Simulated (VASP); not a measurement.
Wanted: the native input for a VASP 6.6.1 run.

- Task: relaxation of cell and atoms
- Functional: PBE
- Potentials or basis: VASP PAW PBE potentials, release 64 (Zn, Cd, O)
- Cutoff: 600 eV
- k mesh: 12 × 12 × 6
- Occupations: fermi-dirac, width 0.15 eV
- Spin: no spin polarisation
- Dipole correction: no
- Further INCAR settings: ALGO = Normal; EDIFF = 1e-07; IBRION = 2; EDIFFG = -0.001; NSW = 80; ISIF = 3

The structure of ZnCd2O3 lies in POSCAR:

```
ZnCd2O3
1.0
    3.2586238045      0.0000000000      0.0000000000
   -1.6293119023      2.8220509961      0.0000000000
    0.0000000000      0.0000000000      8.0669856000
Zn Cd O
1 2 3
Direct
    0.0000000000      0.0000000000      0.0000000000
    0.3333333333      0.6666666667      0.6762590000
    0.6666666667      0.3333333333      0.3237410000
    0.6666666667      0.3333333333      0.8557030000
    0.0000000000      0.0000000000      0.5000000000
    0.3333333333      0.6666666667      0.1442970000
```

One way to write it, as run:

INCAR

```
SYSTEM = ZnCd2O3
ALGO = Normal ; EDIFF = 1E-7
EDIFFG = -0.001 ; ENCUT = 600
GGA = PE ; GGA_COMPAT = .False.
IBRION = 2 ; ISIF = 3
ISMEAR = -1 ; LASPH = .True.
LCHARG = .False. ; LREAL = .False.
LWAVE = .False. ; NELM = 120
NELMIN = 4 ; NSW = 80
PREC = Accurate ; SIGMA = 0.15
```

KPOINTS

```
k-points
0
Gamma
  12 12 6
  0 0 0
```

Potentials or basis: VASP PAW PBE potentials, release 64 (Zn, Cd, O).

Command:

```console
$ cat potpaw_PBE.64/Zn/POTCAR potpaw_PBE.64/Cd/POTCAR potpaw_PBE.64/O/POTCAR > POTCAR
$ mpirun -np 1 vasp_std > vasp.out
```

Results of the run:

The relaxed volume is 12.46 Å³/atom, the relaxed cell is a = 3.266 Å, b = 3.266 Å, c = 8.091 Å, α = 90.00°, β = 90.00°, γ = 120.00° and the space group after relaxing (to 0.1 Å) is P-3m1 (No. 164). The energy gained by relaxing is 0.3 meV/atom, the ionic steps are 7 and the pressure after relaxing is 0.0 GPa. The band gap on the k mesh is zero (bands 27 and 28 overlap by 0.28 eV).

Caveat: semilocal functionals underestimate gaps, and a narrow one can read as zero.

Wall time 25 min on 1 thread of Oxide Virtual Turin-like Processor, with other jobs on the host, peak memory 0.38 GiB.
